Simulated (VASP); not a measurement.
# Li3TaO4 (I4/mmm) in VASP: further runs

The runs below take Li3TaO4 through single point, with LDA.

Program: VASP 6.6.1. These are calculated values, not measurements. Logs are shortened: lines on timing, memory, paths and dates and some standing lists are left out, and cuts for length are marked.

**1. The cell of the first run**

Symmetry: I4/mmm, No. 139, tetragonal system. The conventional cell has a = 4.047 Å, b = 4.047 Å, c = 8.270 Å, α = 90.00°, β = 90.00°, γ = 90.00°. Li (site symmetry 4/mmm) has 6 O at 2.02 to 2.22 Å within 2.7 Å. Li (site symmetry -4m2) has 6 O at 2.03 to 2.07 Å within 2.7 Å. Ta (site symmetry 4/mmm) has 6 O at 1.91 to 2.02 Å within 2.5 Å. O (site symmetry mmm) has 4 Li at 2.02 to 2.07 Å and 2 Ta at 2.02 Å and 12 O at 2.78 to 3.01 Å within 3.1 Å. O (site symmetry 4mm) has 1 Ta at 1.91 Å and 5 Li at 2.03 to 2.22 Å within 2.5 Å.

**2. Single point, LDA**

Contents of INCAR:

```
SYSTEM = Li3TaO4
PREC = Accurate
ENCUT = 750
EDIFF = 1E-6
ISMEAR = 0
SIGMA = 0.1
LREAL = .False.
LASPH = .True.
NELM = 120
ALGO = Normal
ISIF = 2
LWAVE = .False.
LCHARG = .False.
NBANDS = 32
GGA_COMPAT = .False.
```

Contents of KPOINTS:

```
Automatic mesh
0
Gamma
  6 6 6
  0 0 0
```

Contents of POSCAR:

```
Li3TaO4
1.0
   -2.0236241131      2.0236241131      4.1350234997
    2.0236241131     -2.0236241131      4.1350234997
    2.0236241131      2.0236241131     -4.1350234997
Li Ta O
3 1 4
Direct
    0.5000000000      0.5000000000      0.0000000000
    0.2500000000      0.7500000000      0.5000000000
    0.7500000000      0.2500000000      0.5000000000
    0.0000000000      0.0000000000      0.0000000000
    0.0000000000      0.5000000000      0.5000000000
    0.7688910971      0.7688910971      0.0000000000
    0.5000000000      0.0000000000      0.5000000000
    0.2311089029      0.2311089029      0.0000000000
```

Potentials or basis: VASP PAW LDA potentials, release 64 (Li_sv, Ta_pv, O).

Command:

```sh
> cat potpaw_LDA.64/Li_sv/POTCAR potpaw_LDA.64/Ta_pv/POTCAR potpaw_LDA.64/O/POTCAR > POTCAR
> mpirun -np 1 vasp_std > vasp.out
```

OUTCAR:

```text
SYSTEM = Li3TaO4
   PREC = Accurate
   ENCUT = 750
   EDIFF = 1E-6
   ISMEAR = 0
   LREAL = .False.
   LASPH = .True.
   NELM = 120
   ISIF = 2

 ion  position               nearest neighbor table
   1  0.500  0.500  0.000-   5 2.02   7 2.02   7 2.02   5 2.02   6 2.22   8 2.22   4 2.86   4 2.86
                             4 2.86   4 2.86
   2  0.250  0.750  0.500-   6 2.03   8 2.03   6 2.03   8 2.03   7 2.07   5 2.07   4 2.89   4 2.89
                             4 2.89   4 2.89
   3  0.750  0.250  0.500-   6 2.03   8 2.03   6 2.03   8 2.03   7 2.07   5 2.07   4 2.89   4 2.89
                             4 2.89   4 2.89
   4  0.000  0.000  0.000-   6 1.91   8 1.91   7 2.02   5 2.02   5 2.02   7 2.02   1 2.86   1 2.86
                             1 2.86   1 2.86   3 2.89   2 2.89   3 2.89   3 2.89   2 2.89   2 2.89
   5  0.000  0.500  0.500-   1 2.02   4 2.02   4 2.02   1 2.02   3 2.07   2 2.07
   6  0.769  0.769  0.000-   4 1.91   3 2.03   2 2.03   3 2.03   2 2.03   1 2.22
   7  0.500  0.000  0.500-   1 2.02   4 2.02   1 2.02   4 2.02   3 2.07   2 2.07
   8  0.231  0.231  0.000-   4 1.91   2 2.03   3 2.03   2 2.03   3 2.03   1 2.22

  LATTYP: Found a body centered tetragonal cell.
 ALAT       =     4.0472482262
 C/A-ratio  =     2.0433752854

  Lattice vectors:

 A1 = (  -2.0236241131,   2.0236241131,   4.1350234997)
 A2 = (   2.0236241131,  -2.0236241131,   4.1350234997)
 A3 = (   2.0236241131,   2.0236241131,  -4.1350234997)

Analysis of symmetry for initial positions (statically):
=====================================================================
 Subroutine PRICEL returns:
 Original cell was already a primitive cell.

 Routine SETGRP: Setting up the symmetry group for a
 body centered tetragonal supercell.

 Subroutine GETGRP returns: Found 16 space group operations
 (whereof 16 operations were pure point group operations)
 out of a pool of 16 trial point group operations.

The static configuration has the point symmetry D_4h.

Analysis of symmetry for dynamics (positions and initial velocities):
=====================================================================
 Subroutine PRICEL returns:
 Original cell was already a primitive cell.

 Routine SETGRP: Setting up the symmetry group for a
 body centered tetragonal supercell.

 Subroutine GETGRP returns: Found 16 space group operations
 (whereof 16 operations were pure point group operations)
 out of a pool of 16 trial point group operations.

The dynamic configuration has the point symmetry D_4h.

 Subroutine INISYM returns: Found 16 space group operations
 (whereof 16 operations are pure point group operations),
 and found     1 'primitive' translations

----------------------------------------------------------------------------------------

                                     Primitive cell

  volume of cell :      67.7326

  direct lattice vectors                    reciprocal lattice vectors
    -2.023624113  2.023624113  4.135023500     0.000000000  0.247081460  0.120918297
     2.023624113 -2.023624113  4.135023500     0.247081460  0.000000000  0.120918297
     2.023624113  2.023624113 -4.135023500     0.247081460  0.247081460  0.000000000

  length of vectors
     5.028770073  5.028770073  5.028770073     0.275082683  0.275082683  0.349425951

  position of ions in fractional coordinates (direct lattice)
     0.500000000  0.500000000  0.000000000
     0.250000000  0.750000000  0.500000000
     0.750000000  0.250000000  0.500000000
     0.000000000  0.000000000  0.000000000
     0.000000000  0.500000000  0.500000000
     0.768891097  0.768891097  0.000000000
     0.500000000  0.000000000  0.500000000
     0.231108903  0.231108903  0.000000000

  ion indices of the primitive-cell ions
   primitive index   ion index
                 1           1
                 2           2
                 3           3
                 4           4
                 5           5
                 6           6
                 7           7
                 8           8

----------------------------------------------------------------------------------------

 KPOINTS: Automatic mesh

Automatic generation of k-mesh.
 Grid dimensions read from file:
 generate k-points for:    6    6    6

 Generating k-lattice:

  Cartesian coordinates                     Fractional coordinates (reciprocal lattice)
     0.000000000  0.041180243  0.020153050     0.166666667  0.000000000 -0.000000000
     0.041180243  0.000000000  0.020153050     0.000000000  0.166666667 -0.000000000
     0.041180243  0.041180243  0.000000000     0.000000000  0.000000000  0.166666667

  Length of vectors
     0.045847114  0.045847114  0.058237659

  Shift w.r.t. Gamma in fractional coordinates (k-lattice)
     0.000000000  0.000000000  0.000000000

 Subroutine IBZKPT returns following result:
 ===========================================

 Found     30 irreducible k-points:

 Following reciprocal coordinates:
            Coordinates               Weight
  0.000000  0.000000  0.000000      1.000000
  0.166667 -0.000000  0.000000      8.000000
  0.333333 -0.000000  0.000000      8.000000
  0.500000 -0.000000  0.000000      4.000000
  0.166667  0.166667  0.000000      8.000000
  0.333333  0.166667  0.000000     16.000000
[... 16 lines left out ...]
 -0.333333 -0.333333  0.166667      8.000000
 -0.166667 -0.333333  0.166667      8.000000
 [... further k-points ...]
   k-points           NKPTS =     30   k-points in BZ     NKDIM =     30   number of bands    NBANDS=     32
   number of dos      NEDOS =    301   number of ions     NIONS =      8
   total plane-waves  NPLWV = 110592
   dimension x,y,z NGX =    48 NGY =   48 NGZ =   48
   dimension x,y,z NGXF=    96 NGYF=   96 NGZF=   96
   ions per type =               3   1   4
   NGX,Y,Z   is equivalent  to a cutoff of  15.87, 15.87, 15.87 a.u.
   NGXF,Y,Z  is equivalent  to a cutoff of  31.74, 31.74, 31.74 a.u.
 SYSTEM =  Li3TaO4
   PREC   = accura    normal or accurate (medium, high low for compatibility)
   ISTART =      0    job   : 0-new  1-cont  2-samecut
   ICHARG =      2    charge: 1-file 2-atom 10-const
   ISPIN  =      1    spin polarized calculation?
   LNONCOLLINEAR =      F non collinear calculations
   LSORBIT =      F    spin-orbit coupling
   LASPH  =      T    aspherical Exc in radial PAW
   ENCUT  =  750.0 eV  55.12 Ry    7.42 a.u.  11.23 11.23 11.23*2*pi/ulx,y,z
   NELM   =    120;   NELMIN=  2; NELMDL= -5     # of ELM steps
   EDIFF  = 0.1E-05   stopping-criterion for ELM
   LREAL  =      F    real-space projection
   EDIFFG = 0.1E-04   stopping-criterion for IOM
   NSW    =      0    number of steps for IOM
   IBRION =     -1    ionic relax: 0-MD 1-quasi-New 2-CG
   NFREE  =      0    steps in history (QN), initial steepest desc. (CG)
   ISIF   =      2    stress and relaxation
   ISYM   =      2    0-nonsym 1-usesym 2-fastsym
   POTIM  = 0.5000    time-step for ionic-motion
   TEBEG  =    0.0;   TEEND  =   0.0 temperature during run
   PSTRESS=    0.0 pullay stress
   NELECT =      44.0000    total number of electrons
   NUPDOWN=      -1.0000    fix difference up-down
   EMIN   =  10.00;   EMAX   =-10.00  energy-range for DOS
   EFERMI =   0.00;   METHOD = LEGACY
   ISMEAR =     0;   SIGMA  =   0.10  broadening in eV -4-tet -1-fermi 0-gaus
   EFERMI_NEDOS =   21; number of points for ismear=-14 and -15
   IALGO  =     38    algorithm
   IMIX   =      4    mixing-type and parameters
     AMIX     =   0.40;   BMIX     =  1.00
     AMIX_MAG =   1.60;   BMIX_MAG =  1.00
  volume/ion in A,a.u.               =       8.47        57.14
  Fermi-wavevector in a.u.,A,eV,Ry     =   1.417838  2.679325 27.351296  2.010264
  Thomas-Fermi vector in A             =   2.539026
   LORBIT       =      0    0 simple, 1 ext, 2 COOP (PROOUT), +10 PAW based schemes
   GGA     = CA    functional components
   LHFCALC =     F    Hartree Fock is set to
   AEXX    =    0.0000 exact exchange contribution
   IVDW    =     0    specifies the selected vdW correction
   LEPSILON=     F    determine dielectric tensor
   LRPA    =     F    only Hartree local field effects (RPA)
 non-spin polarized calculation
 Gauss-broadening in eV      SIGMA  =   0.10
  energy-cutoff  :      750.00
  volume of cell :       67.73
 maximum number of plane-waves:      3181
 NGX is ok and might be reduce to    48

 number of electron      43.9999998 magnetization

 Free energy of the ion-electron system (eV)
  ---------------------------------------------------
  ext. energy  EPLUGINS =         0.00000000
  ---------------------------------------------------
  free energy    TOTEN  =       -62.33242346 eV

  energy without entropy =      -62.33242346  energy(sigma->0) =      -62.33242346

 E-fermi :   3.5504     XC(G=0): -11.8104

 val. band max:        3.0158678805   @ k =   0.5000   0.5000   0.0000
 cond. band min:       4.4551951962   @ k =   0.0000   0.0000   0.0000
 fundamental gap:      1.4393273156
 Fermi energy:         3.5503975799

 k-point     1 :       0.0000    0.0000    0.0000
  band No.  band energies     occupation
      1     -39.2709      2.00000
      2     -38.4193      2.00000
      3     -38.3778      2.00000
      4     -31.0657      2.00000
      5     -31.0657      2.00000
      6     -30.8888      2.00000
[... 24 lines left out ...]
     31      15.8558      0.00000
     32      15.9603      0.00000

 k-point     2 :       0.1667   -0.0000    0.0000
  band No.  band energies     occupation
      1     -39.2707      2.00000
      2     -38.4165      2.00000
      3     -38.3805      2.00000
      4     -31.0863      2.00000
      5     -31.0649      2.00000
      6     -30.8885      2.00000
[... 24 lines left out ...]
     31      15.9844      0.00000
     32      16.0875      0.00000
[... 733 lines left out ...]
     31      15.4845      0.00000
     32      16.3116      0.00000

 k-point    24 :      -0.1667   -0.3333    0.1667
  band No.  band energies     occupation
      1     -39.2705      2.00000
      2     -38.4170      2.00000
      3     -38.3808      2.00000
      4     -31.0865      2.00000
      5     -31.0652      2.00000
      6     -30.8891      2.00000
[... 24 lines left out ...]
     31      15.9610      0.00000
     32      16.3033      0.00000

 [... further k-points ...]
[... 5 lines left out ...]
  --------------------------------------------------------------------------------------
  -------------------------------------------------------------------------------------
  Total        0.1987988      0.1987988      0.5536623      0.0000000      0.0000000      0.0000000
  in kB        4.7024775      4.7024775     13.0965780      0.0000000      0.0000000      0.0000000
  external PRESSURE =       7.5005110 kB  Pullay stress =       0.0000000 kB

 VOLUME and BASIS-vectors are now :
 -----------------------------------------------------------------------------
  energy-cutoff  :      750.00
  volume of cell :       67.73
      direct lattice vectors                 reciprocal lattice vectors
    -2.023624113  2.023624113  4.135023500     0.000000000  0.247081460  0.120918297
     2.023624113 -2.023624113  4.135023500     0.247081460  0.000000000  0.120918297
     2.023624113  2.023624113 -4.135023500     0.247081460  0.247081460  0.000000000

 POSITION                                       TOTAL-FORCE (eV/Angst)
 -----------------------------------------------------------------------------------
      0.00000      0.00000      4.13502        -0.000000     -0.000000      0.000000
      2.02362      0.00000      2.06751        -0.000000     -0.000000      0.000000
      0.00000      2.02362      2.06751        -0.000000     -0.000000      0.000000
      0.00000      0.00000      0.00000        -0.000000     -0.000000      0.000000
      2.02362      0.00000      0.00000        -0.000000     -0.000000      0.000000
      0.00000      0.00000      6.35877         0.000000      0.000000     -0.187128
      0.00000      2.02362      0.00000        -0.000000     -0.000000      0.000000
      0.00000      0.00000      1.91128         0.000000      0.000000      0.187128
 -----------------------------------------------------------------------------------
    total drift:                               -0.000000      0.000000      0.000000

  FREE ENERGIE OF THE ION-ELECTRON SYSTEM (eV)
  ---------------------------------------------------
  free  energy   TOTEN  =       -62.3324234573 eV

  energy  without entropy=      -62.3324234573  energy(sigma->0) =      -62.33242346
```

It took 4.4 min on 1 thread of Oxide Virtual Turin-like, shared host; peak memory 0.29 GiB.

Results:

* Free energy: -62.3324 eV
* Pressure: 0.8 GPa
* Largest force: 0.187 eV/Å
* Band gap on the k mesh: 1.44 eV (least direct gap 1.53 eV)

Forces in eV/Å, atoms in the order of the input:
```
Li   0.000  0.000  0.000
Li   0.000  0.000  0.000
Li   0.000  0.000  0.000
Ta   0.000  0.000  0.000
O    0.000  0.000  0.000
O    0.000  0.000 -0.187
O    0.000  0.000  0.000
O    0.000  0.000  0.187
```

Stress tensor (GPa, compression positive):
```
0.47 0.00 0.00
0.00 0.47 0.00
0.00 0.00 1.31
```

Levels at points of the mesh, in eV from the valence-band top:
```csv
k point,band 20,band 21,band 22,band 23,band 24,band 25
"(0.00, 0.00, 0.00)",-0.22,-0.22,-0.09,1.44,4.23,4.23
"(0.50, 0.00, 0.00)",-1.12,-0.63,-0.25,3.98,4.17,5.44
"(0.50, 0.50, 0.00)",-0.61,-0.22,0.00,5.55,5.56,5.66
"(0.50, 0.50, 0.50)",-1.69,-1.69,-0.47,1.52,3.73,3.73
```

Caveat: spin-orbit coupling is left out, which moves the levels of the heavy elements.

**3. Single point, LDA**

This run uses another cell than the first one, of 9.29 Å³/atom.

Contents of INCAR:

```
SYSTEM = Li3TaO4
PREC = Accurate ; ENCUT = 750
EDIFF = 1E-6 ; ISMEAR = 0
SIGMA = 0.1 ; LREAL = .False.
LASPH = .True. ; NELM = 120
ALGO = Normal ; ISIF = 2
LWAVE = .False. ; LCHARG = .False.
NBANDS = 32 ; GGA_COMPAT = .False.
```

KPOINTS is that of step 2.

Contents of POSCAR:

```
Li3TaO4
1.0
   -2.0647950000      2.0647950000      4.3589790000
    2.0647950000     -2.0647950000      4.3589790000
    2.0647950000      2.0647950000     -4.3589790000
Li Ta O
3 1 4
Direct
    0.5000000000      0.5000000000      0.0000000000
    0.2500000000      0.7500000000      0.5000000000
    0.7500000000      0.2500000000      0.5000000000
    0.0000000000      0.0000000000      0.0000000000
    0.0000000000      0.5000000000      0.5000000000
    0.7778590000      0.7778590000      0.0000000000
    0.5000000000      0.0000000000      0.5000000000
    0.2221410000      0.2221410000      0.0000000000
```

Potentials or basis: VASP PAW LDA potentials, release 64 (Li_sv, Ta_pv, O).

Command:

```sh
> cat potpaw_LDA.64/Li_sv/POTCAR potpaw_LDA.64/Ta_pv/POTCAR potpaw_LDA.64/O/POTCAR > POTCAR
> mpirun -np 1 vasp_std > vasp.out
```

Run time: 4.1 min. Hardware: 1 thread of Oxide Virtual Turin-like, shared host; peak memory 0.28 GiB.

It converged, with:

```
Free energy            : -62.1413 eV
Pressure               : -11.2 GPa
Largest force          : 0.479 eV/Å
Band gap on the k mesh : 1.44 eV (least direct gap 1.50 eV)
```

Forces in eV/Å, atoms in the order of the input:
```
Li   0.000  0.000  0.000
Li   0.000  0.000  0.000
Li   0.000  0.000  0.000
Ta   0.000  0.000  0.000
O    0.000  0.000  0.000
O    0.000  0.000  0.479
O    0.000  0.000  0.000
O    0.000  0.000 -0.479
```

Stress tensor (GPa, compression positive):
```
-11.38   0.00   0.00
  0.00 -11.38   0.00
  0.00   0.00 -10.73
```

Levels at points of the mesh, in eV from the valence-band top:
```
           k point  band 20  band 21  band 22  band 23  band 24  band 25
(0.00, 0.00, 0.00)    -0.19    -0.19    -0.06     1.44     4.00     4.00
(0.50, 0.00, 0.00)    -1.11    -0.47    -0.19     3.79     3.98     5.16
(0.50, 0.50, 0.00)    -0.54    -0.08    -0.03     5.16     5.24     5.41
(0.50, 0.50, 0.50)    -1.61    -1.61    -0.46     1.49     3.76     3.76
```

Caveat: the cell stands under tension; spin-orbit coupling is left out, which moves the levels of the heavy elements.
